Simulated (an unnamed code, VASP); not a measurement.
Two plane-wave programs on TiAl3

File POSCAR:

```
TiAl3
1.0
    2.8116683263     -0.0196588470     -0.0186566057
   -0.0324080002      4.6421640465     -0.0100864170
   -0.0321977504     -0.0105593121      4.9349421324
Ti Al
1 3
Direct
   -0.0267402667      0.4885473599      0.1760357973
    0.5033607929      0.5236931408      0.6745434641
    0.4735485346      0.0418715234      0.3082792194
    0.0048113747     -0.0030813399      0.8463180768
```

File INCAR.step1:

```
SYSTEM = TiAl3
  PREC = Accurate
  ENCUT = 520
  ISMEAR = 0
  SIGMA = 0.1
  LREAL = .FALSE.
  LASPH = .TRUE.
  NELM = 100
  NBANDS = 18
  GGA = PE
  ALGO = Normal
  EDIFF = 1E-4
  LWAVE = .TRUE.
  LCHARG = .FALSE.
```

File INCAR.step2:

```
SYSTEM = TiAl3
  PREC = Accurate
  ENCUT = 520
  EDIFF = 1E-6
  ISMEAR = 0
  SIGMA = 0.1
  LREAL = .FALSE.
  LASPH = .TRUE.
  NELM = 100
  ALGO = Normal
  ISIF = 2
  LWAVE = .FALSE.
  LCHARG = .FALSE.
  METAGGA = R2SCAN
  LMIXTAU = .TRUE.
  NBANDS = 18
  ISTART = 1
```

The input KPOINTS:

```
regular mesh
0
G
  6 4 4
  0 0 0
```

Input for the unnamed code:

```yaml
crystal:
  lattice:
    - [2.8116683263, -0.019658847, -0.0186566057]
    - [-0.0324080002, 4.6421640465, -0.010086417]
    - [-0.0321977504, -0.0105593121, 4.9349421324]
  atoms:
    - { symbol: Ti, position: [-0.0267402667, 0.4885473599, 0.1760357973] }
    - { symbol: Al, position: [0.5033607929, 0.5236931408, 0.6745434641] }
    - { symbol: Al, position: [0.4735485346, 0.0418715234, 0.3082792194] }
    - { symbol: Al, position: [0.0048113747, -0.0030813399, 0.8463180768] }
basis:
  ecutwfc: 500
kpoints:
  mp_grid: { grid: [6, 4, 4] }
hamiltonian:
  xc: r2scan
scf:
  occupations: { method: gaussian, width: 0.1 }
output:
  forces: true
  stress: true
  eigenvalues: true
```

Change from the starting cell: kmesh displaced: [6, 4, 4] Gamma-centred.

Alike in both runs: task single point; functional r2SCAN; k mesh 6 × 4 × 4; occupations gaussian, width 0.1 eV; no spin polarisation.

|  | VASP | unnamed code |
| --- | --- | --- |
| version | VASP 6.6.1 | unnamed code |
| potentials or method | VASP PAW PBE potentials, release 64 (Ti_sv, Al) | scalar-relativistic, plane waves, PAW |
| plane-wave cutoff (eV) | 520 | 500 |
| valence electrons in the cell | 21 | 21 |

```csv
,VASP,unnamed code,unnamed code less VASP
gap on the k mesh at the Fermi level (eV),none,none,-
pressure (GPa),1.3,1.4,+0.08
"traceless stress, the component that is largest in VASP (GPa)",1.31,1.32,+0.004
rms of the force components (eV/Å),0.842,0.837,-0.0050
```

VASP's potentials were made for PBE, not for r2SCAN. Atom by atom the forces differ by 0.006 eV/Å (rms over components). A gap of «none» marks a metal or a gap that the smearing closes. The functional is the same, so the differences come from potentials, cutoffs and numerics.

The k mesh is coarse, so the values compare programs but aren't converged.

Run times:

- unnamed code: 23 s of wall time on 1 thread of an Intel Xeon at 2.5 GHz (Skylake/Cascade Lake), started by `dft run input.yaml --threads 1 --pin off --max-ram 2560MiB --backend cpu --events-out ev --progress --plain --runs-dir out`.

Each time is that of a single run on a host shared with other jobs, which can slow it. A time includes anything else that the run computed. The unnamed code was a development build. These times show the scale of the cost.
